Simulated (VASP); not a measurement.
# P (Cmce) in VASP: a series of runs, part 2 of 3

VASP 6.6.1. The steps go on from the part before.

### 4 Single point, PBE+D3(BJ)

File INCAR:

```
PREC = Accurate
ENCUT = 520
EDIFF = 1E-6
ISMEAR = 0
SIGMA = 0.1
LREAL = F
LASPH = T
NELM = 80
ALGO = Normal
ISIF = 2
LWAVE = F
LCHARG = T
GGA = PE
IVDW = 12
LELF = T
LVHAR = T
NBANDS = 18
```

File KPOINTS:

```
regular mesh
0
Gamma
  6 6 4
```

File POSCAR:

```
P
1.0
    1.6614146995     -5.0972767908      0.0000000000
    1.6614146995      5.0972767908      0.0000000000
    0.0000000000      0.0000000000      4.1648374845
P
4
Direct
    0.8936276163      0.1063723837      0.0718894424
    0.6063723837      0.3936276163      0.5718894424
    0.1063723837      0.8936276163      0.9281105576
    0.3936276163      0.6063723837      0.4281105576
```

Potentials or basis: VASP PAW PBE potentials, release 64 (P).

The run is started by

```bash
$ cat potpaw_PBE.64/P/POTCAR > POTCAR
$ mpirun -np 1 vasp_std > vasp.out
```

OUTCAR:

```text
PREC = Accurate
   ENCUT = 520
   EDIFF = 1E-6
   ISMEAR = 0
   LREAL = F
   LASPH = T
   NELM = 80
   ISIF = 2
   GGA = PE
   IVDW = 12
 IVDW          = 12

 ion  position               nearest neighbor table
   1  0.894  0.106  0.072-   4 2.23   4 2.23   3 2.25
   2  0.606  0.394  0.572-   3 2.23   3 2.23   4 2.25
   3  0.106  0.894  0.928-   2 2.23   2 2.23   1 2.25
   4  0.394  0.606  0.428-   1 2.23   1 2.23   2 2.25

  LATTYP: Found a base centered orthorhombic cell.
 ALAT       =     3.3228293990
 B/A-ratio  =     3.0680340028
 C/A-ratio  =     1.2534009377

  Lattice vectors:

 A1 = (   1.6614146995,  -5.0972767908,   0.0000000000)
 A2 = (   1.6614146995,   5.0972767908,   0.0000000000)
 A3 = (   0.0000000000,   0.0000000000,   4.1648374845)

Analysis of symmetry for initial positions (statically):
=====================================================================
 Subroutine PRICEL returns:
 Original cell was already a primitive cell.

 Routine SETGRP: Setting up the symmetry group for a
 base centered orthorhombic supercell.

 Subroutine GETGRP returns: Found  8 space group operations
 (whereof  4 operations were pure point group operations)
 out of a pool of  8 trial point group operations.

The static configuration has the point symmetry C_2h.
 The point group associated with its full space group is D_2h.

Analysis of symmetry for dynamics (positions and initial velocities):
=====================================================================
 Subroutine PRICEL returns:
 Original cell was already a primitive cell.

 Routine SETGRP: Setting up the symmetry group for a
 base centered orthorhombic supercell.

 Subroutine GETGRP returns: Found  8 space group operations
 (whereof  4 operations were pure point group operations)
 out of a pool of  8 trial point group operations.

The dynamic configuration has the point symmetry C_2h.
 The point group associated with its full space group is D_2h.

 Subroutine INISYM returns: Found  8 space group operations
 (whereof  4 operations are pure point group operations),
 and found     1 'primitive' translations
[... 121 lines left out ...]
  Fermi-wavevector in a.u.,A,eV,Ry     =   1.075483  2.032367 15.737353  1.156663
  Thomas-Fermi vector in A             =   2.211340
   LORBIT       =      0    0 simple, 1 ext, 2 COOP (PROOUT), +10 PAW based schemes
   GGA     = PE    functional components
   LHFCALC =     F    Hartree Fock is set to
   AEXX    =    0.0000 exact exchange contribution
   IVDW    =    12    specifies the selected vdW correction
   LEPSILON=     F    determine dielectric tensor
   LRPA    =     F    only Hartree local field effects (RPA)
 non-spin polarized calculation
 Gauss-broadening in eV      SIGMA  =   0.10
  energy-cutoff  :      520.00
  volume of cell :       70.54
 maximum number of plane-waves:      1916
   NGX = 19   NGY = 19   NGZ = 15

 number of electron      19.9999998 magnetization

 Free energy of the ion-electron system (eV)
  ---------------------------------------------------
  ext. energy  EPLUGINS =         0.00000000
  ---------------------------------------------------
  free energy    TOTEN  =       -21.37390696 eV

  energy without entropy =      -21.37182721  energy(sigma->0) =      -21.37286709

 E-fermi :   7.3792     XC(G=0): -10.2650

 val. band max:        7.1249487347   @ k =   0.5000   0.3333   0.0000
 cond. band min:       7.3977243655   @ k =   0.5000   0.1667   0.0000
 fundamental gap:      0.2727756307
 Fermi energy:         7.3791646611

 k-point     1 :       0.0000    0.0000    0.0000
  band No.  band energies     occupation
      1      -8.5961      2.00000
      2      -5.2454      2.00000
      3      -1.7365      2.00000
      4       0.1069      2.00000
      5       2.2980      2.00000
      6       3.1443      2.00000
[... 481 lines left out ...]
      5       1.3689      2.00000
      6       3.0067      2.00000
[... 10 lines left out ...]
     17      12.7469      0.00000
     18      14.2482      0.00000

 [... further k-points ...]

------------------------ aborting loop because EDIFF is reached ----------------------------------------

 Edisp (eV)   -1.59206

 E8    (eV) :    -0.6029

  FORCE on cell =-STRESS in cart. coord.  units (eV):
  Direction    XX          YY          ZZ          XY          YZ          ZX
  --------------------------------------------------------------------------------------
  -------------------------------------------------------------------------------------
  Total       0.21936    -0.42873    -0.20198     0.00000    -0.00000     0.00000
  in kB       4.98231    -9.73760    -4.58752     0.00000    -0.00000     0.00000
  external pressure =       -3.11 kB  Pullay stress =        0.00 kB

 VOLUME and BASIS-vectors are now :
 -----------------------------------------------------------------------------
  energy-cutoff  :      520.00
  volume of cell :       70.54
      direct lattice vectors                 reciprocal lattice vectors
     1.661414700 -5.097276791  0.000000000     0.300948342 -0.098091593  0.000000000
     1.661414700  5.097276791  0.000000000     0.300948342  0.098091593  0.000000000
     0.000000000  0.000000000  4.164837484     0.000000000  0.000000000  0.240105407

 POSITION                                       TOTAL-FORCE (eV/Angst)
 -----------------------------------------------------------------------------------
      1.66141     -4.01286      0.29941         0.000000     -0.056967      0.011852
      1.66141     -1.08442      2.38183         0.000000      0.056967      0.011852
      1.66141      4.01286      3.86543         0.000000      0.056967     -0.011852
      1.66141      1.08442      1.78301         0.000000     -0.056967     -0.011852
 -----------------------------------------------------------------------------------
    total drift:                                0.000000      0.000000     -0.000000

  FREE ENERGIE OF THE ION-ELECTRON SYSTEM (eV)
  ---------------------------------------------------
  free  energy   TOTEN  =       -22.9659682705 eV

  energy  without entropy=      -22.9638885153  energy(sigma->0) =      -22.96492839
```

OSZICAR:

```text
N       E                     dE             d eps       ncg     rms          rms(c)
DAV:   1     0.542127628028E+02    0.54213E+02   -0.84121E+03  1404   0.955E+02
DAV:   2    -0.182390919570E+02   -0.72452E+02   -0.69602E+02  1890   0.150E+02
DAV:   3    -0.214802903938E+02   -0.32412E+01   -0.32184E+01  1896   0.316E+01
DAV:   4    -0.215095123667E+02   -0.29222E-01   -0.29201E-01  1832   0.366E+00
DAV:   5    -0.215099390390E+02   -0.42667E-03   -0.42663E-03  1790   0.417E-01    0.104E+01
DAV:   6    -0.214136208481E+02    0.96318E-01   -0.49608E-02  1710   0.122E+00    0.611E+00
DAV:   7    -0.213740295056E+02    0.39591E-01   -0.88705E-02  1672   0.164E+00    0.291E-01
DAV:   8    -0.213738335312E+02    0.19597E-03   -0.10152E-02  1594   0.592E-01    0.146E-01
DAV:   9    -0.213738869881E+02   -0.53457E-04   -0.50363E-04  1796   0.132E-01    0.720E-02
DAV:  10    -0.213738991527E+02   -0.12165E-04   -0.64487E-05  1750   0.433E-02    0.302E-02
DAV:  11    -0.213739064996E+02   -0.73468E-05   -0.11345E-05  1650   0.229E-02    0.884E-03
DAV:  12    -0.213739069631E+02   -0.46357E-06   -0.58298E-07   892   0.506E-03
   1 F= -.22965968E+02 E0= -.22964928E+02  d E =-.207976E-02
```

Run time: 31 s. Hardware: 1 thread of Intel Xeon Platinum 8559C (Emerald Rapids), shared host; peak memory 0.22 GiB.

Results:

```
Free energy                : -22.9660 eV
Pressure                   : -0.3 GPa
Largest force              : 0.058 eV/Å
Band gap on the k mesh     : zero (bands 10 and 11 overlap by 0.04 eV)
Dispersion energy per atom : -0.398 eV
```

Forces in eV/Å, atoms in the order of the input:
```
P    0.000 -0.057  0.012
P    0.000  0.057  0.012
P    0.000  0.057 -0.012
P    0.000 -0.057 -0.012
```

Stress tensor (GPa, compression positive):
```
 0.50  0.00  0.00
 0.00 -0.97  0.00
 0.00  0.00 -0.46
```

Caveat: the k points lie up to 0.38 Å⁻¹ apart.

### 5 Single point, PBE+D3(BJ)

File INCAR:

```
SYSTEM = P
ALGO = Normal ; EDIFF = 1E-6
ENCUT = 520 ; GGA = PE
ISIF = 2 ; ISMEAR = 0
IVDW = 12 ; LASPH = .True.
LCHARG = .False. ; LREAL = .False.
LWAVE = .False. ; NBANDS = 18
NELM = 80 ; PREC = Accurate
SIGMA = 0.01
```

File KPOINTS:

```
k-points
0
Gamma
  12 12 8
  0 0 0
```

File POSCAR:

```
P
1.0
    1.6608893644     -5.0986673640      0.0000000000
    1.6608893644      5.0986673640      0.0000000000
    0.0000000000      0.0000000000      4.1616586294
P
4
Direct
    0.8935758196      0.1064241804      0.0717732446
    0.6064241804      0.3935758196      0.5717732446
    0.1064241804      0.8935758196      0.9282267554
    0.3935758196      0.6064241804      0.4282267554
```

The run is started by

```bash
$ cat potpaw_PBE.64/P/POTCAR > POTCAR
$ mpirun -np 1 vasp_std > vasp.out
```

Run time: 2.3 min. Hardware: 1 thread of Intel Xeon Platinum 8559C (Emerald Rapids), shared host; peak memory 0.34 GiB.

The run converged. Its results:

| Item | Value |
| --- | --- |
| Free energy | -22.9682 eV |
| Pressure | -0.4 GPa |
| Largest force | 0.061 eV/Å |
| Band gap on the k mesh | zero (bands 10 and 11 overlap by 0.19 eV) |
| Dispersion energy per atom | -0.398 eV |

Forces on the atoms (eV/Å):
```
P    0.000 -0.045  0.041
P    0.000  0.045  0.041
P    0.000  0.045 -0.041
P    0.000 -0.045 -0.041
```

Stress tensor (GPa, compression positive):
```
-0.36  0.00  0.00
 0.00 -0.43  0.00
 0.00  0.00 -0.31
```

Levels at points of the mesh, in eV from the Fermi level:
```csv
k point,band 7,band 8,band 9,band 10,band 11,band 12,band 13,band 14
"(0.00, 0.00, 0.00)",-4.10,-2.89,-2.69,-1.39,1.01,1.23,1.88,3.44
"(0.50, 0.00, 0.00)",-3.23,-3.23,-2.68,-2.68,0.78,0.78,1.07,1.07
"(0.50, 0.50, 0.00)",-4.39,-2.19,-1.86,-0.40,0.44,0.65,2.45,3.15
"(0.00, 0.00, 0.50)",-3.10,-3.10,-0.88,-0.88,1.45,1.45,2.19,2.19
"(0.50, 0.00, 0.50)",-5.78,-5.78,-2.13,-2.13,1.58,1.58,4.75,4.75
"(0.50, 0.50, 0.50)",-2.44,-2.44,-1.26,-1.26,1.30,1.30,2.71,2.71
```

[end of part 2 of 3]

The gap in the log of VASP goes by the Fermi energy; the results here count the filled bands.